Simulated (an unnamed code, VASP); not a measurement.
# Rb2As in VASP and in the unnamed code

```xyz
3
Lattice="-2.2218 2.2218 5.5673 2.2218 -2.2218 5.5673 2.2218 2.2218 -5.5673" Properties=species:S:1:pos:R:3 pbc="T T T"
Rb    0.0000    0.0000    3.8661
Rb    0.0000    0.0000    7.2686
As    0.0000    0.0000    0.0000
```

Alike in both runs: task relaxation of cell and atoms; functional PBE; dispersion D3(BJ); k mesh 14 × 14 × 14; occupations gaussian, width 0.1 eV; no spin polarisation.

|  | VASP | unnamed code |
| --- | --- | --- |
| version | VASP 6.6.1 | unnamed code |
| potentials or method | VASP PAW PBE potentials, release 64 (Rb_sv, As) | scalar-relativistic, plane waves, PAW |
| plane-wave cutoff (eV) | 600 | 420 |
| valence electrons in the cell | 23 | 33 |

VASP gave:

| Property | Result |
| --- | --- |
| gap on the k mesh at the Fermi level, each at its own relaxed structure (eV) | none |
| relaxed volume (Å³/atom) | 36.78 |
| relaxed length of the cell vector where the two differ most in proportion (Å) | 6.405 |

Question: Which values does the unnamed code return?

Answer: gap on the k mesh at the Fermi level, each at its own relaxed structure (eV): none; relaxed volume (Å³/atom): 36.67; relaxed length of the cell vector where the two differ most in proportion (Å): 6.408.

A gap of «none» marks a metal or a gap that the smearing closes. VASP's potentials hold 23 valence electrons a cell and the unnamed code's 33, so a difference there can come from the potentials and not from the codes.

Time and hardware:

|  | VASP | unnamed code |
| --- | --- | --- |
| wall time | not given | 227 s |
| run on | 1 core | 1 thread |
| processor | Intel Xeon 8259CL | AMD EPYC (Zen 3) |
| launch command | `mpirun -np 1 vasp_std > vasp.out` | `dft run input.yaml --threads 1 --pin off --max-ram 2560MiB --backend cpu --events-out ev --progress --plain --runs-dir out` |

Each run was timed once on a shared host, so it is rough. The unnamed code's time covers its whole relaxation, of 4 steps. The unnamed code was a development build.
